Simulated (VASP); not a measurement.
# Si7O16 (a cell with a defect) in VASP: further runs

Runs on Si7O16 (a cell with a defect). Level: PBE. Tasks: single point.

Program: VASP 6.6.1. These are calculated values, not measurements. Logs are shortened: lines on timing, memory, paths and dates and some standing lists are left out, and cuts for length are marked.

## 1. The cell of the first run

The cell holds a defect, 23 atoms: a = 8.726 Å, b = 8.726 Å, c = 7.186 Å, α = 65.69°, β = 65.69°, γ = 48.63°.

## 2. Single point, PBE, collinear spin

Input file INCAR:

```
SYSTEM = Si7O16
PREC = Accurate
ENCUT = 520
EDIFF = 1E-6
ISMEAR = -1
SIGMA = 0.01
LREAL = .False.
LASPH = .True.
NELM = 200
ALGO = Normal
ISIF = 2
LWAVE = .False.
LCHARG = .False.
ISPIN = 2
MAGMOM = 0.043 0.043 0.043 0.043 0.043 0.043 0.043 0.043 0.043 0.043 0.043 0.043 0.043 0.043 0.043 0.043 0.043 0.043 0.043 0.043 0.043 0.043 0.043
LORBIT = 11
NUPDOWN = 1.0
GGA = PE
NBANDS = 83
NELECT = 127.0
GGA_COMPAT = .False.
```

Input file KPOINTS:

```
Automatic mesh
0
Gamma
  1 1 1
  0 0 0
```

Input file POSCAR:

```
Si7O16
1.0
    0.0000000000      5.0813926900      7.0944098900
    5.0813926900      0.0000000000      7.0944098900
    5.0813926900      5.0813926900      0.0000000000
Si O
7 16
Direct
    0.2740234583      0.2223887951      0.4684245732
    0.8094645821      0.7038484582      0.9669411300
    0.1011009942      0.6420761102      0.1904850119
    0.6187887286      0.1149243047      0.6306067398
    0.3785976231      0.8924106975      0.3151966209
    0.9296800332      0.3399446628      0.8355222543
   -0.0392390764      0.0374255358      0.2549659581
    0.1652659877      0.1683527399      0.7108788552
    0.6002400203      0.7604699119      0.1497392143
    0.4731101899      0.2630075536      0.7873186710
    0.9504420074      0.8497328060      0.2911156491
    0.4995773254      0.1487479153      0.4703233102
    0.9592713557      0.7139876164      1.0331391147
    0.1989716979      0.9547985419      0.2146336123
    0.7677077705      0.4897940004      0.6871351143
   -0.1281938205      0.1998729324      0.0454174980
    0.3697211502      0.7901419148      0.5529747101
    0.3183222883      0.1250856975      0.2855639270
    0.9503077240      0.4652090217      0.9370835061
    0.3368769522      0.5532837656      1.1050320769
    0.8099056778      0.1364163002      0.4626409240
    0.0903245590      0.4714574724      0.4023100694
    0.7454512255      0.8614034921      0.7462831203
```

Potentials or basis: VASP PAW PBE potentials, release 64 (Si, O).

Started as:

```bash
> cat potpaw_PBE.64/Si/POTCAR potpaw_PBE.64/O/POTCAR > POTCAR
> mpirun -np 1 vasp_gam > vasp.out
```

OUTCAR:

```text
SYSTEM = Si7O16
   PREC = Accurate
   ENCUT = 520
   EDIFF = 1E-6
   ISMEAR = -1
   LREAL = .False.
   LASPH = .True.
   NELM = 200
   ISIF = 2
   ISPIN = 2
   LORBIT = 11
   NUPDOWN = 1.0
   GGA = PE
   NELECT = 127.0

 ion  position               nearest neighbor table
   1  0.274  0.222  0.468-  12 1.62  18 1.63  22 1.64   8 1.65   5 2.94   6 2.94   3 2.97   4 3.09

   2  0.809  0.704  0.967-  23 1.62  13 1.63  19 1.63   9 1.63   6 3.05   4 3.12
   3  0.101  0.642  0.190-  20 1.57  11 1.64  22 1.66  13 1.66   1 2.97   7 2.98
   4  0.619  0.115  0.631-  10 1.55  12 1.67  23 1.68  21 1.69   7 2.98   1 3.09   2 3.12
   5  0.379  0.892  0.315-  17 1.56  14 1.66  18 1.66   9 1.66   1 2.94   7 3.14
   6  0.930  0.340  0.836-  15 1.58  16 1.64  19 1.67   8 1.67   1 2.94   7 3.05   2 3.05
   7  0.961  0.037  0.255-  11 1.61  14 1.62  16 1.62  21 1.63   4 2.98   3 2.98   6 3.05   5 3.14

   8  0.165  0.168  0.711-   1 1.65   6 1.67
   9  0.600  0.760  0.150-   2 1.63   5 1.66
  10  0.473  0.263  0.787-   4 1.55
  11  0.950  0.850  0.291-   7 1.61   3 1.64
  12  0.500  0.149  0.470-   1 1.62   4 1.67
  13  0.959  0.714  0.033-   2 1.63   3 1.66
  14  0.199  0.955  0.215-   7 1.62   5 1.66
  15  0.768  0.490  0.687-   6 1.58
  16  0.872  0.200  0.045-   7 1.62   6 1.64
  17  0.370  0.790  0.553-   5 1.56
  18  0.318  0.125  0.286-   1 1.63   5 1.66
  19  0.950  0.465  0.937-   2 1.63   6 1.67
  20  0.337  0.553  0.105-   3 1.57
  21  0.810  0.136  0.463-   7 1.63   4 1.69
  22  0.090  0.471  0.402-   1 1.64   3 1.66
  23  0.745  0.861  0.746-   2 1.62   4 1.68

  LATTYP: Found a body centered tetragonal cell.
 ALAT       =     7.1861744579
 C/A-ratio  =     1.9744608015

  Lattice vectors:

 A1 = (  -5.0813926900,   0.0000000000,   7.0944098900)
 A2 = (   5.0813926900,   0.0000000000,   7.0944098900)
 A3 = (   0.0000000000,   5.0813926900,  -7.0944098900)

Analysis of symmetry for initial positions (statically):
=====================================================================
 Subroutine PRICEL returns:
 Original cell was already a primitive cell.

 Routine SETGRP: Setting up the symmetry group for a
 body centered tetragonal supercell.

 Subroutine GETGRP returns: Found  1 space group operations
 (whereof  1 operations were pure point group operations)
 out of a pool of 16 trial point group operations.

The static configuration has the point symmetry C_1 .

Analysis of symmetry for dynamics (positions and initial velocities):
=====================================================================
 Subroutine PRICEL returns:
 Original cell was already a primitive cell.

 Routine SETGRP: Setting up the symmetry group for a
 body centered tetragonal supercell.

 Subroutine GETGRP returns: Found  1 space group operations
 (whereof  1 operations were pure point group operations)
 out of a pool of 16 trial point group operations.

The dynamic configuration has the point symmetry C_1 .

Analysis of structural, dynamic, and magnetic symmetry:
=====================================================================
 Subroutine PRICEL returns:
 Original cell was already a primitive cell.

 Routine SETGRP: Setting up the symmetry group for a
 body centered tetragonal supercell.

 Subroutine GETGRP returns: Found  1 space group operations
 (whereof  1 operations were pure point group operations)
 out of a pool of 16 trial point group operations.

The overall configuration has the point symmetry C_1 .

 Subroutine INISYM returns: Found  1 space group operations
 (whereof  1 operations are pure point group operations),
 and found     1 'primitive' translations

----------------------------------------------------------------------------------------

                                     Primitive cell

  volume of cell :     366.3632

  direct lattice vectors                    reciprocal lattice vectors
     0.000000000  5.081392690  7.094409890    -0.098398221  0.098398221  0.070478025
     5.081392690  0.000000000  7.094409890     0.098398221 -0.098398221  0.070478025
     5.081392690  5.081392690  0.000000000     0.098398221  0.098398221 -0.070478025

  length of vectors
     8.726465685  8.726465685  7.186174458     0.155985806  0.155985806  0.155985806

  position of ions in fractional coordinates (direct lattice)
     0.274023458  0.222388795  0.468424573
     0.809464582  0.703848458  0.966941130
     0.101100994  0.642076110  0.190485012
     0.618788729  0.114924305  0.630606740
     0.378597623  0.892410697  0.315196621
     0.929680033  0.339944663  0.835522254
[... 15 lines left out ...]
     0.090324559  0.471457472  0.402310069
     0.745451225  0.861403492  0.746283120

  ion indices of the primitive-cell ions
   primitive index   ion index
                 1           1
                 2           2
                 3           3
                 4           4
                 5           5
                 6           6
[... 15 lines left out ...]
                22          22
                23          23

----------------------------------------------------------------------------------------

 KPOINTS: Automatic mesh

Automatic generation of k-mesh.
 Grid dimensions read from file:
 generate k-points for:    1    1    1

 Generating k-lattice:

  Cartesian coordinates                     Fractional coordinates (reciprocal lattice)
    -0.098398221  0.098398221  0.070478025     1.000000000  0.000000000  0.000000000
     0.098398221 -0.098398221  0.070478025     0.000000000  1.000000000  0.000000000
     0.098398221  0.098398221 -0.070478025    -0.000000000 -0.000000000  1.000000000

  Length of vectors
     0.155985806  0.155985806  0.155985806

  Shift w.r.t. Gamma in fractional coordinates (k-lattice)
     0.000000000  0.000000000  0.000000000

 Subroutine IBZKPT returns following result:
 ===========================================

 Found      1 irreducible k-points:

 Following reciprocal coordinates:
            Coordinates               Weight
  0.000000  0.000000  0.000000      1.000000
   k-points           NKPTS =      1   k-points in BZ     NKDIM =      1   number of bands    NBANDS=     83
   number of dos      NEDOS =    301   number of ions     NIONS =     23
   total plane-waves  NPLWV = 264600
   dimension x,y,z NGX =    70 NGY =   70 NGZ =   54
   dimension x,y,z NGXF=   140 NGYF=  140 NGZF=  108
   ions per type =               7  16
   NGX,Y,Z   is equivalent  to a cutoff of  13.34, 13.34, 12.49 a.u.
   NGXF,Y,Z  is equivalent  to a cutoff of  26.67, 26.67, 24.98 a.u.
 SYSTEM =  Si7O16
   PREC   = accura    normal or accurate (medium, high low for compatibility)
   ISTART =      0    job   : 0-new  1-cont  2-samecut
   ICHARG =      2    charge: 1-file 2-atom 10-const
   ISPIN  =      2    spin polarized calculation?
   LNONCOLLINEAR =      F non collinear calculations
   LSORBIT =      F    spin-orbit coupling
   LASPH  =      T    aspherical Exc in radial PAW
   ENCUT  =  520.0 eV  38.22 Ry    6.18 a.u.  16.23 16.23 13.36*2*pi/ulx,y,z
   NELM   =    200;   NELMIN=  2; NELMDL= -5     # of ELM steps
   EDIFF  = 0.1E-05   stopping-criterion for ELM
   LREAL  =      F    real-space projection
   EDIFFG = 0.1E-04   stopping-criterion for IOM
   NSW    =      0    number of steps for IOM
   IBRION =     -1    ionic relax: 0-MD 1-quasi-New 2-CG
   NFREE  =      0    steps in history (QN), initial steepest desc. (CG)
   ISIF   =      2    stress and relaxation
   ISYM   =      2    0-nonsym 1-usesym 2-fastsym
   POTIM  = 0.5000    time-step for ionic-motion
   TEBEG  =    0.0;   TEEND  =   0.0 temperature during run
   PSTRESS=    0.0 pullay stress
   NELECT =     127.0000    total number of electrons
   NUPDOWN=       1.0000    fix difference up-down
   EMIN   =  10.00;   EMAX   =-10.00  energy-range for DOS
   EFERMI =   0.00;   METHOD = LEGACY
   ISMEAR =    -1;   SIGMA  =   0.01  broadening in eV -4-tet -1-fermi 0-gaus
   EFERMI_NEDOS =   21; number of points for ismear=-14 and -15
   IALGO  =     38    algorithm
   IMIX   =      4    mixing-type and parameters
     AMIX     =   0.40;   BMIX     =  1.00
     AMIX_MAG =   1.60;   BMIX_MAG =  1.00
  volume/ion in A,a.u.               =      15.93       107.49
  Fermi-wavevector in a.u.,A,eV,Ry     =   1.150020  2.173223 17.994338  1.322546
  Thomas-Fermi vector in A             =   2.286687
   LORBIT       =     11    0 simple, 1 ext, 2 COOP (PROOUT), +10 PAW based schemes
   GGA     = PE    functional components
   LHFCALC =     F    Hartree Fock is set to
   AEXX    =    0.0000 exact exchange contribution
   IVDW    =     0    specifies the selected vdW correction
   LEPSILON=     F    determine dielectric tensor
   LRPA    =     F    only Hartree local field effects (RPA)
 spin polarized calculation
  energy-cutoff  :      520.00
  volume of cell :      366.36
 maximum number of plane-waves:      4932
 NGX is ok and might be reduce to    70
   NGX = 33   NGY = 33   NGZ = 27

 number of electron     127.0000002 magnetization       1.0000003

 Free energy of the ion-electron system (eV)
  ---------------------------------------------------
  ext. energy  EPLUGINS =         0.00000000
  ---------------------------------------------------
  free energy    TOTEN  =      -167.54378524 eV

  energy without entropy =     -167.54258300  energy(sigma->0) =     -167.54318412

 E-fermi :   0.4092     XC(G=0):  -8.1176

 val. band max:        0.3641433135   @ k =   0.0000   0.0000   0.0000
 cond. band min:       0.4542984208   @ k =   0.0000   0.0000   0.0000
 fundamental gap:      0.0901551073
 Fermi energy:         0.4649391100

 spin component 1

 k-point     1 :       0.0000    0.0000    0.0000
  band No.  band energies     occupation
      1     -20.4734      1.00000
      2     -19.7448      1.00000
      3     -19.7181      1.00000
      4     -19.4821      1.00000
      5     -19.4650      1.00000
      6     -19.3469      1.00000
[... 67 lines left out ...]
     74       8.3238      0.00000
     75       8.4336      0.00000
 Fermi energy:         0.4092209251

 spin component 2

 k-point     1 :       0.0000    0.0000    0.0000
  band No.  band energies     occupation
      1     -20.4567      1.00000
      2     -19.7179      1.00000
      3     -19.7105      1.00000
      4     -19.4623      1.00000
      5     -19.4465      1.00000
      6     -19.3356      1.00000
[... 67 lines left out ...]
     74       8.3493      0.00000
     75       8.4575      0.00000
 [bands above 75 left out]

------------------------ aborting loop because EDIFF is reached ----------------------------------------

  FORCE on cell =-STRESS in cart. coord.  units (eV):
  Direction    XX          YY          ZZ          XY          YZ          ZX
  --------------------------------------------------------------------------------------
  -------------------------------------------------------------------------------------
  Total       21.0236651     19.3158966     25.0501749     -0.0555501     -2.0802399      4.4623530
  in kB       91.9405766     84.4721726    109.5492872     -0.2429316     -9.0972937     19.5147375
  external PRESSURE =      95.3206788 kB  Pullay stress =       0.0000000 kB

 VOLUME and BASIS-vectors are now :
 -----------------------------------------------------------------------------
  energy-cutoff  :      520.00
  volume of cell :      366.36
      direct lattice vectors                 reciprocal lattice vectors
     0.000000000  5.081392690  7.094409890    -0.098398221  0.098398221  0.070478025
     5.081392690  0.000000000  7.094409890     0.098398221 -0.098398221  0.070478025
     5.081392690  5.081392690  0.000000000     0.098398221  0.098398221 -0.070478025

 POSITION                                       TOTAL-FORCE (eV/Angst)
 -----------------------------------------------------------------------------------
      3.51029      3.77267      3.52175        -0.006087      0.080077     -0.033039
      8.48994      9.02661     10.73606         0.072800     -0.030905      0.062645
      4.23057      1.48166      5.27240        -0.151568     -0.080109     -0.047835
      3.78834      6.34867      5.20526        -0.073725      0.021221      0.074998
      6.13633      3.52544      9.01705        -0.118732     -0.093456      0.005567
      5.97301      8.96969      9.00724         0.061184      0.015868     -0.040189
[... 15 lines left out ...]
      4.43996      2.50327      3.98551        -0.238764      0.073282      0.142401
      8.16929      7.58009     11.39969         0.123448      0.071532      0.146106
 -----------------------------------------------------------------------------------
    total drift:                               -0.000172      0.000351     -0.000336

  FREE ENERGIE OF THE ION-ELECTRON SYSTEM (eV)
  ---------------------------------------------------
  free  energy   TOTEN  =      -167.5437852421 eV

  energy  without entropy=     -167.5425830035  energy(sigma->0) =     -167.54318412

 total charge

# of ion       s       p       d       tot
------------------------------------------
    1        0.657   0.998   0.000   1.655
    2        0.645   0.994   0.000   1.639
    3        0.673   1.029   0.000   1.702
    4        0.670   1.004   0.000   1.674
    5        0.668   1.007   0.000   1.675
    6        0.672   1.010   0.000   1.681
[... 15 lines left out ...]
   22        1.563   3.659   0.000   5.222
   23        1.550   3.678   0.000   5.229
--------------------------------------------------
tot         29.617  65.123   0.000  94.739

 magnetization (x)

# of ion       s       p       d       tot
------------------------------------------
    1       -0.000  -0.000   0.000  -0.001
    2        0.000  -0.000   0.000  -0.000
    3       -0.002  -0.003   0.000  -0.004
    4       -0.001  -0.001   0.000  -0.001
    5       -0.001  -0.001   0.000  -0.002
    6       -0.002  -0.001   0.000  -0.003
[... 15 lines left out ...]
   22        0.001   0.061   0.000   0.062
   23        0.000   0.007   0.000   0.007
--------------------------------------------------
tot          0.006   0.787   0.000   0.794
```

Run time: 6.6 min. Hardware: 1 thread of Intel Xeon 8259CL, shared host; peak memory 0.74 GiB.

What came out:

| Quantity | Value |
| --- | --- |
| Free energy | -167.5438 eV |
| Largest force | 0.389 eV/Å |
| Net moment | 1.00 μB per cell |
| Site moments | Si -0.00, +0.00 (each value once); O +0.01, +0.07, -0.00, +0.00, +0.29, +0.15, +0.19, +0.06 (each value once) μB |
| Valence electrons inside the program's atomic spheres | Si 1.66, 1.64, 1.70, 1.67, 1.68, 1.69 (each value once); O 5.21, 5.23, 5.08, 5.27, 5.24, 5.25, 5.03, 5.05, 5.22 (each value once) |

Forces on the atoms (eV/Å):
```
Si  -0.006  0.080 -0.033
Si   0.073 -0.031  0.063
Si  -0.152 -0.080 -0.048
Si  -0.074  0.021  0.075
Si  -0.119 -0.093  0.006
Si   0.061  0.016 -0.040
Si  -0.014 -0.029  0.018
O    0.124 -0.066  0.096
O    0.105 -0.007  0.047
O    0.245  0.023  0.021
O   -0.026  0.009  0.006
O    0.111  0.142 -0.016
O   -0.093  0.118 -0.151
O    0.121  0.008  0.070
O   -0.073 -0.165 -0.100
O    0.003  0.008  0.044
O   -0.226  0.031 -0.315
O    0.056  0.209 -0.166
O    0.057 -0.193 -0.073
O   -0.117 -0.113  0.222
O    0.059 -0.034 -0.013
O   -0.239  0.073  0.142
O    0.123  0.072  0.146
```

Caveat: the k points lie up to 0.98 Å⁻¹ apart, too coarse for converged energies, forces and pressures; the cell carries a net charge on a neutralising background, which shifts energy and pressure; the cell is charged against a uniform background, so pressure and absolute levels hang on convention; the total moment is fixed, so each spin has its own Fermi level and the state may be an excited one.

(Part 1 of 2 ends here.)
